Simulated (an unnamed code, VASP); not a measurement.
# TiO2: VASP beside the unnamed code

File INCAR:

```
  PREC = Accurate
  ENCUT = 520
  EDIFF = 1E-7
  ISMEAR = 0
  SIGMA = 0.05
  LREAL = F
  LASPH = T
  NELM = 150
  ALGO = Normal
  ISIF = 2
  LWAVE = F
  LCHARG = F
  LMAXMIX = 4
  LDAU = T
  LDAUTYPE = 2
  LDAUL = 2 -1
  LDAUU = 4 0
  LDAUJ = 0 0
  LDAUPRINT = 1
  GGA = PE
  NBANDS = 33
```

File KPOINTS:

```
Automatic mesh
0
Gamma
  8 8 8
```

The input POSCAR:

```
TiO2
1.0
   -1.9086496194      1.9086496194      4.8899050332
    1.9086496194     -1.9086496194      4.8899050332
    1.9086496194      1.9086496194     -4.8899050332
Ti O
2 4
Direct
    0.0000000000      0.0000000000      0.0000000000
    0.7500000000      0.2500000000      0.5000000000
    0.2052277854      0.2052277854      0.0000000000
    0.9552277854      0.4552277854      0.5000000000
    0.5447722146      0.0447722146      0.5000000000
    0.7947722146      0.7947722146      0.0000000000
```

Input for the unnamed code:

```yaml
crystal:
  lattice:
    - [-1.9086496194, 1.9086496194, 4.8899050332]
    - [1.9086496194, -1.9086496194, 4.8899050332]
    - [1.9086496194, 1.9086496194, -4.8899050332]
  atoms:
    - { symbol: Ti, position: [0.0, 0.0, 0.0] }
    - { symbol: Ti, position: [0.75, 0.25, 0.5] }
    - { symbol: O, position: [0.2052277854, 0.2052277854, 0.0] }
    - { symbol: O, position: [0.9552277854, 0.4552277854, 0.5] }
    - { symbol: O, position: [0.5447722146, 0.0447722146, 0.5] }
    - { symbol: O, position: [0.7947722146, 0.7947722146, 0.0] }
basis:
  ecutwfc: 520.0
kpoints:
  mp_grid: { grid: [8, 8, 8] }
hamiltonian:
  xc: pbe
  pseudopotentials: { kind: paw, paw: { folder: soft_1 } }
  hubbard: { sites: [{ species: Ti, l: d, u_eff: 4.0 }] }
scf:
  occupations: { method: gaussian, width: 0.05 }
output:
  forces: true
  stress: true
  eigenvalues: true
```

Alike in both runs: task single point; functional PBE; k mesh 8 × 8 × 8; occupations gaussian, width 0.05 eV; no spin polarisation; Hubbard terms Ti d U = 4.0 eV.

```csv
,VASP,unnamed code
version,VASP 6.6.1,unnamed code
potentials or method,"VASP PAW PBE potentials, release 64 (Ti_sv, O)","scalar-relativistic, plane waves, PAW"
plane-wave cutoff (eV),520,520
valence electrons in the cell,48,48
```

|  | VASP | unnamed code | unnamed code less VASP |
| --- | --- | --- | --- |
| gap on the k mesh at the Fermi level (eV) | 2.69 | 2.65 | -0.037 |
| least direct gap on the mesh (eV) | 2.95 | 2.91 | -0.041 |
| pressure (GPa) | 4.2 | 0.0 | -4.17 |
| traceless stress, the component that is largest in VASP (GPa) | -0.64 | -0.01 | +0.631 |
| rms of the force components (eV/Å) | 0.072 | 0.000 | -0.0711 |

The programs project onto different local orbitals, so the same U acts differently, and such runs can settle in different states. Atom by atom the forces differ by 0.071 eV/Å (rms over components).

How long it took:

|  | VASP | unnamed code |
| --- | --- | --- |
| wall time | not given | 9.2 s |
| run on | 1 core | 2 threads |
| processor | Intel Xeon Platinum 8488C (Sapphire Rapids) | Arm Neoverse V1 |
| launch command | `mpirun -np 1 vasp_std > vasp.out` | `dft run input.yaml --threads 2 --pin off --max-ram 4096MiB --backend cpu --events-out ev --progress --plain --runs-dir out` |

Each run was timed once on a host shared with other jobs, which can slow it. A time includes anything else that the run computed. The unnamed code was a development build. These times show the scale of the cost.
